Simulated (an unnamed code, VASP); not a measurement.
## One calculation of BeS, two programs

```
CELL_PARAMETERS angstrom
6.42829 0.00000 0.00000
0.00000 6.42829 0.00000
0.00000 0.00000 5.81521
ATOMIC_POSITIONS crystal
Be 0.80515 0.45135 0.33749
Be 0.19485 0.54865 0.33749
Be 0.30515 0.04865 0.16251
Be 0.69485 0.95135 0.16251
Be 0.95135 0.30515 0.83749
Be 0.54865 0.80515 0.66251
Be 0.45135 0.19485 0.66251
Be 0.04865 0.69485 0.83749
S 0.43468 0.77711 0.31693
S 0.06532 0.27711 0.18307
S 0.93468 0.72289 0.18307
S 0.56532 0.22289 0.31693
S 0.27711 0.93468 0.81693
S 0.72289 0.06532 0.81693
S 0.77711 0.56532 0.68307
S 0.22289 0.43468 0.68307
```

Alike in both runs: task relaxation of cell and atoms; functional PBE; k mesh 4 × 4 × 6; occupations gaussian, width 0.02 eV; no spin polarisation.

|  | VASP | unnamed code |
| --- | --- | --- |
| version | VASP 6.6.1 | unnamed code |
| potentials or method | VASP PAW PBE potentials, release 64 (Be, S), cutoff 600 eV | scalar-relativistic, plane waves, PAW |
| valence electrons in the cell | 64 | 64 |

|  | VASP | unnamed code | unnamed code less VASP |
| --- | --- | --- | --- |
| gap on the k mesh at the Fermi level, each at its own relaxed structure (eV) | 2.29 | 2.29 | -0.008 |
| relaxed volume (Å³/atom) | 15.06 | 15.05 | -0.013 |
| relaxed cell length with the largest relative difference (Å) | 5.818 | 5.814 | -0.0039 |

Cost of the runs:

- unnamed code: 108 s of wall time on 1 thread of an Arm Neoverse V1, started by `dft run input.yaml --threads 1 --pin off --max-ram 2560MiB --backend cpu --events-out ev --progress --plain --runs-dir out`.

Each run was timed once on a host shared with other jobs, which can slow it. The unnamed code's time covers its whole relaxation, of 4 steps. The unnamed code was a development build.
